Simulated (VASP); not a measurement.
# Mg2Ge (Fm-3m) in VASP: notebook

Mg2Ge is run at these levels: PBEsol; tasks: elastic constants.

Program: VASP 6.6.1. These are calculated values, not measurements. Logs are shortened: lines on timing, memory, paths and dates and some standing lists are left out, and cuts for length are marked.

### 1 The cell of the first run

The structure is cubic, space group Fm-3m (No. 225). Conventional cell: a = 6.326 Å, b = 6.326 Å, c = 6.326 Å, α = 90.00°, β = 90.00°, γ = 90.00°. Within 3.6 Å of Mg (site symmetry -43m) lie 4 Ge at 2.74 Å and 6 Mg at 3.16 Å. Within 3.6 Å of Ge (site symmetry m-3m) lie 8 Mg at 2.74 Å.

### 2 Elastic constants, PBEsol

Contents of INCAR:

```
SYSTEM = Mg2Ge
ALGO = Normal
EDIFF = 1E-8
ENCUT = 600
GGA = PS
GGA_COMPAT = .False.
IBRION = 6
ISIF = 3
ISMEAR = -1
LASPH = .True.
LCHARG = .True.
LREAL = .False.
LWAVE = .False.
NBANDS = 16
NELM = 120
NFREE = 2
NSW = 1
POTIM = 0.015
PREC = Accurate
SIGMA = 0.05
```

Contents of KPOINTS:

```
k-points
0
Gamma
  12 12 12
  0 0 0
```

Contents of POSCAR:

```
Mg2Ge
1.0
    0.0000000000      3.1629220614      3.1629220614
    3.1629220614      0.0000000000      3.1629220614
    3.1629220614      3.1629220614      0.0000000000
Mg Ge
2 1
Direct
    0.2500000000      0.2500000000      0.2500000000
    0.7500000000      0.7500000000      0.7500000000
    0.0000000000      0.0000000000      0.0000000000
```

Potentials or basis: VASP PAW PBE potentials, release 64 (Mg, Ge_d).

Run with:

```sh
$ cat potpaw_PBE.64/Mg/POTCAR potpaw_PBE.64/Ge_d/POTCAR > POTCAR
$ mpirun -np 1 vasp_std > vasp.out
```

OUTCAR:

```text
SYSTEM = Mg2Ge
   EDIFF = 1E-8
   ENCUT = 600
   GGA = PS
   IBRION = 6
   ISIF = 3
   ISMEAR = -1
   LASPH = .True.
   LREAL = .False.
   NELM = 120
   NFREE = 2
   NSW = 1
   POTIM = 0.015
   PREC = Accurate

 ion  position               nearest neighbor table
   1  0.250  0.250  0.250-   3 2.74   3 2.74   3 2.74   3 2.74   2 3.16   2 3.16   2 3.16   2 3.16
                             2 3.16   2 3.16
   2  0.750  0.750  0.750-   3 2.74   3 2.74   3 2.74   3 2.74   1 3.16   1 3.16   1 3.16   1 3.16
                             1 3.16   1 3.16
   3  0.000  0.000  0.000-   2 2.74   2 2.74   2 2.74   1 2.74   2 2.74   1 2.74   1 2.74   1 2.74

  LATTYP: Found a face centered cubic cell.
 ALAT       =     6.3258441228

  Lattice vectors:

 A1 = (   0.0000000000,   3.1629220614,   3.1629220614)
 A2 = (   3.1629220614,   0.0000000000,   3.1629220614)
 A3 = (   3.1629220614,   3.1629220614,   0.0000000000)

Analysis of symmetry for initial positions (statically):
=====================================================================
 Subroutine PRICEL returns:
 Original cell was already a primitive cell.

 Routine SETGRP: Setting up the symmetry group for a
 face centered cubic supercell.

 Subroutine GETGRP returns: Found 48 space group operations
 (whereof 48 operations were pure point group operations)
 out of a pool of 48 trial point group operations.

The static configuration has the point symmetry O_h .

Analysis of symmetry for dynamics (positions and initial velocities):
=====================================================================
 Subroutine PRICEL returns:
 Original cell was already a primitive cell.

 Routine SETGRP: Setting up the symmetry group for a
 face centered cubic supercell.

 Subroutine GETGRP returns: Found 48 space group operations
 (whereof 48 operations were pure point group operations)
 out of a pool of 48 trial point group operations.

The dynamic configuration has the point symmetry O_h .

 Subroutine INISYM returns: Found 48 space group operations
 (whereof 48 operations are pure point group operations),
 and found     1 'primitive' translations

----------------------------------------------------------------------------------------

                                     Primitive cell

  volume of cell :      63.2842

  direct lattice vectors                    reciprocal lattice vectors
     0.000000000  3.162922061  3.162922061    -0.158081670  0.158081670  0.158081670
     3.162922061  0.000000000  3.162922061     0.158081670 -0.158081670  0.158081670
     3.162922061  3.162922061  0.000000000     0.158081670  0.158081670 -0.158081670

  length of vectors
     4.473047276  4.473047276  4.473047276     0.273805483  0.273805483  0.273805483

  position of ions in fractional coordinates (direct lattice)
     0.250000000  0.250000000  0.250000000
     0.750000000  0.750000000  0.750000000
     0.000000000  0.000000000  0.000000000

  ion indices of the primitive-cell ions
   primitive index   ion index
                 1           1
                 2           2
                 3           3

----------------------------------------------------------------------------------------

 KPOINTS: k-points
[... 113 lines left out ...]
  ---------------------------------------------------
  free energy    TOTEN  =        -9.24375353 eV

  energy without entropy =       -9.24295874  energy(sigma->0) =       -9.24335613

------------------------ aborting loop because EDIFF is reached ----------------------------------------

  FORCE on cell =-STRESS in cart. coord.  units (eV):
  Direction    XX          YY          ZZ          XY          YZ          ZX
  --------------------------------------------------------------------------------------
  -------------------------------------------------------------------------------------
  Total        0.3611533      0.3611533      0.3611533      0.0000000      0.0000000     -0.0000000
  in kB        9.1433795      9.1433795      9.1433795      0.0000000      0.0000000     -0.0000000
  external PRESSURE =       9.1433795 kB  Pullay stress =       0.0000000 kB
[... 92 lines left out ...]
  FREE ENERGIE OF THE ION-ELECTRON SYSTEM (eV)
  ---------------------------------------------------
  free  energy   TOTEN  =        -9.2329801117 eV

  energy  without entropy=       -9.2321171280  energy(sigma->0) =       -9.23254862

[... ionic steps 4 to 14 ...]

--------------------------------------- Ionic step       15  -------------------------------------------

 number of electron      17.9999997 magnetization

------------------------ aborting loop because EDIFF is reached ----------------------------------------
[... 69 lines left out ...]
--------------------------------------- Ionic step       17  -------------------------------------------

 number of electron      17.9999998 magnetization

 Free energy of the ion-electron system (eV)
  ---------------------------------------------------
  ext. energy  EPLUGINS =         0.00000000
  ---------------------------------------------------
  free energy    TOTEN  =        -9.24315429 eV

  energy without entropy =       -9.24235959  energy(sigma->0) =       -9.24275694

 E-fermi :   3.6850     XC(G=0):  -9.2879

 val. band max:        3.6685755606   @ k =   0.0000   0.5000   0.5000
 cond. band min:       3.8591251064   @ k =   0.4167   0.4167   0.0000
 fundamental gap:      0.1905495458
 Fermi energy:         3.6850238150

 k-point     1 :       0.0000    0.0000    0.0000
  band No.  band energies     occupation
      1     -20.0280      2.00000
      2     -20.0279      2.00000
      3     -20.0279      2.00000
      4     -20.0082      2.00000
      5     -20.0082      2.00000
      6      -6.2708      2.00000
[... 433 lines left out ...]
      3     -20.0265      2.00000
      4     -20.0081      2.00000
      5     -20.0079      2.00000
      6      -4.8667      2.00000
[... 8 lines left out ...]
     15      10.4233      0.00000
     16      11.3137      0.00000

 [... further k-points ...]

------------------------ aborting loop because EDIFF is reached ----------------------------------------

  FORCE on cell =-STRESS in cart. coord.  units (eV):
  Direction    XX          YY          ZZ          XY          YZ          ZX
  --------------------------------------------------------------------------------------
  -------------------------------------------------------------------------------------
  Total        0.3609015      0.3628418      0.3628418     -0.0000000      0.0000000      0.0000000
  in kB        9.1370033      9.1861262      9.1861262     -0.0000000      0.0000000      0.0000000
  external PRESSURE =       9.1697519 kB  Pullay stress =       0.0000000 kB
[... 18 lines left out ...]
  FREE ENERGIE OF THE ION-ELECTRON SYSTEM (eV)
  ---------------------------------------------------
  free  energy   TOTEN  =        -9.2431542949 eV

  energy  without entropy=       -9.2423595888  energy(sigma->0) =       -9.24275694

 INTERNAL STRAIN TENSORS FROM STRAINED CELLS
 ============================================

 INTERNAL STRAIN TENSOR FOR ION    1 for displacements in x,y,z  (eV/Angst):
          X           Y           Z          XY          YZ          ZX
  --------------------------------------------------------------------------------
  x     0.00000    -0.00000    -0.00000     0.00000    -1.93510     0.00000
  y     0.00000    -0.00000    -0.00000     0.00000    -0.00000    -1.93521
  z    -0.00000    -0.00000     0.00000    -1.93517     0.00000     0.00000

 INTERNAL STRAIN TENSORS FROM DISPLACED ATOMS
 ============================================

 INTERNAL STRAIN TENSOR FOR ION    1 for displacements in x,y,z  (eV/Angst):
          X           Y           Z          XY          YZ          ZX
  --------------------------------------------------------------------------------
  x    -0.00000    -0.00000    -0.00000     0.00000    -1.92652     0.00000
  y     0.00000    -0.00000     0.00000     0.00000     0.00000    -1.92652
  z     0.00000     0.00000    -0.00000    -1.92652     0.00000     0.00000

 INTERNAL STRAIN TENSOR FOR ION    3 for displacements in x,y,z  (eV/Angst):
          X           Y           Z          XY          YZ          ZX
  --------------------------------------------------------------------------------
  x     0.00000     0.00000     0.00000     0.00000     0.00000     0.00000
  y     0.00000     0.00000     0.00000     0.00000     0.00000     0.00000
  z     0.00000     0.00000     0.00000     0.00000     0.00000     0.00000

 Eigenvectors and eigenvalues of the dynamical matrix
 ----------------------------------------------------

   1 f  =    7.813595 THz    49.094264 2PiTHz  260.633465 cm-1    32.314417 meV
             X         Y         Z           dx          dy          dz
      1.581461  1.581461  1.581461    -0.501580    0.258500   -0.426140
      4.744383  4.744383  4.744383     0.501580   -0.258500    0.426140
      0.000000  0.000000  0.000000     0.000000   -0.000000    0.000000
[... 43 lines left out ...]
   9 f/i=    0.000824 THz     0.005176 2PiTHz    0.027476 cm-1     0.003407 meV
             X         Y         Z           dx          dy          dz
      1.581461  1.581461  1.581461     0.000000    0.000000   -0.447708
      4.744383  4.744383  4.744383     0.000000    0.000000   -0.447708
      0.000000  0.000000  0.000000     0.000000    0.000000   -0.774025

--------------------------------------------------------------------------------------------------------

 ELASTIC MODULI CONTR FROM IONIC RELAXATION (kBar)
 Direction    XX          YY          ZZ          XY          YZ          ZX
 --------------------------------------------------------------------------------
 XX          -0.0000      0.0000     -0.0000     -0.0000     -0.0000      0.0000
 YY           0.0000     -0.0000      0.0000      0.0000     -0.0000     -0.0000
 ZZ          -0.0000      0.0000     -0.0000     -0.0000     -0.0000      0.0000
 XY          -0.0000      0.0000     -0.0000    -30.9526      0.0000      0.0000
 YZ          -0.0000     -0.0000     -0.0000      0.0000    -30.9526      0.0000
 ZX           0.0000     -0.0000      0.0000      0.0000      0.0000    -30.9526
 --------------------------------------------------------------------------------

 TOTAL ELASTIC MODULI (kBar)
 Direction    XX          YY          ZZ          XY          YZ          ZX
 --------------------------------------------------------------------------------
 XX        1173.7084    250.7410    250.7410      0.0000      0.0000     -0.0000
 YY         250.7410   1173.7084    250.7410      0.0000     -0.0000      0.0000
 ZZ         250.7410    250.7410   1173.7084      0.0000      0.0000      0.0000
 XY           0.0000      0.0000      0.0000    452.8642      0.0000      0.0000
 YZ           0.0000     -0.0000      0.0000      0.0000    452.8642      0.0000
 ZX          -0.0000      0.0000      0.0000      0.0000      0.0000    452.8642
 --------------------------------------------------------------------------------
```

Run time: 34 min. Hardware: 1 thread of Intel Xeon 6975P-C (Granite Rapids), shared host; peak memory 0.99 GiB.

What came out:

- Elastic constants C11, C12, C44: 118, 26, 45 GPa
- Voigt bulk modulus: 57 GPa
- Highest phonon frequency at Γ: 261 cm⁻¹

Phonon frequencies in cm⁻¹ (negative: imaginary):
```tsv
q point	frequencies
(0.000, 0.000, 0.000)	0 0 0 223 223 223 261 261 261
```

Elastic tensor in Voigt notation (GPa, in the Cartesian axes of the cell as first typed):
```
118  26  26   0   0   0
 26 118  26   0   0   0
 26  26 118   0   0   0
  0   0   0  45   0   0
  0   0   0   0  45   0
  0   0   0   0   0  45
```

Clamped-ion elastic tensor (GPa):
```
118  26  26   0   0   0
 26 118  26   0   0   0
 26  26 118   0   0   0
  0   0   0  48   0   0
  0   0   0   0  48   0
  0   0   0   0   0  48
```

On the elastic constants: the cell is under a pressure of 0.91 GPa, the mean of the first three numbers on the first "in kB" line of OUTCAR. With IBRION = 6, VASP's tables follow a convention in which the nine constants of the upper-left block (C11, C12, …, C33) lack the cell's pressure, while stability, moduli and sound speeds follow from the slopes of stress against strain, which include it. So 0.91 GPa was added to those nine, and the others, such as C44, are unchanged. That makes C11 118 GPa in place of 117, and the Voigt bulk modulus 57 GPa in place of 56. The table in the OUTCAR excerpt is as VASP printed it.

Caveat: the PAW data sets were made with another functional, which shifts forces and pressure a little.

[end of part 1 of 2]
